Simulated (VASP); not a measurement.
Crystal: Sn2C3.

```xyz
5
Lattice="3.5286 0.0000 0.0000 0.0000 3.5286 0.0000 0.0000 0.0000 6.5387" Properties=species:S:1:pos:R:3 pbc="T T T"
Sn    1.7643    0.0000    1.6740
Sn    0.0000    1.7643    4.8648
C     0.0000    0.0000    0.0000
C     1.7643    0.0000    4.1300
C     0.0000    1.7643    2.4088
```

The cell was generated, and may not be a known phase.

```yaml
Program: VASP 6.6.1
Task: relaxation of cell and atoms
Functional: PBE
Potentials_or_basis: VASP PAW PBE potentials, release 64 (Sn_d, C)
Cutoff: 600 eV
k_mesh: 5 × 5 × 3
Occupations: gaussian, width 0.2 eV
Spin: no spin polarisation
```

At the start: pressure -13.7 GPa; volume 16.28 Å³/atom.

Problem. Where does the relaxation end?

Solution. Over 12 steps the energy falls by 158.3 meV/atom and the volume is 13.62 Å³/atom (-16.4 %); space group P-4m2 (No. 115, to 0.1 Å) before and after.

The path:
| step | energy change (eV) | largest force (eV/Å) | pressure (GPa) | volume (Å³) |
| --- | --- | --- | --- | --- |
| 1 | 0.0000 | 0.3429 | -13.70 | 81.41 |
| 2 | -0.6423 | 0.6274 | 5.66 | 66.07 |
| 3 | -0.6878 | 0.4502 | 0.19 | 68.66 |
| 4 | -0.6876 | 0.4359 | -0.26 | 68.91 |
| 5 | -0.7056 | 0.3641 | -0.29 | 68.82 |
| 6 | -0.7406 | 0.3656 | -0.29 | 68.55 |
| 7 | -0.7180 | 0.8038 | 0.18 | 67.99 |
| 8 | -0.7481 | 0.5011 | -0.22 | 68.38 |
| 9 | -0.7643 | 0.3946 | -0.09 | 68.21 |
| 10 | -0.7884 | 0.0742 | 0.47 | 67.68 |
| 11 | -0.7885 | 0.0490 | 0.54 | 67.63 |
| 12 | -0.7913 | 0.0380 | -0.32 | 68.08 |

Final structure:
```
CELL_PARAMETERS angstrom
3.37720 0.00000 0.00000
0.00000 3.37720 0.00000
0.00000 0.00000 5.96871
ATOMIC_POSITIONS crystal
Sn 0.50000 0.00000 0.26973
Sn 0.00000 0.50000 0.73027
C 0.00000 0.00000 0.00000
C 0.50000 0.00000 0.66370
C 0.00000 0.50000 0.33630
```

Caveat: the volume moved by over 15 % at a fixed basis, so the end points are rough; the relaxation stopped at a loose force limit of 0.08 eV/Å, so its end isn't a converged minimum.

Cost: the PBE cell relaxation behind this (5 atoms in its input) took 9.7 min (wall time) on one MPI rank of Intel Xeon 8481C. The command was `mpirun -np 1 vasp_std > vasp.out`. The host was shared with other jobs.
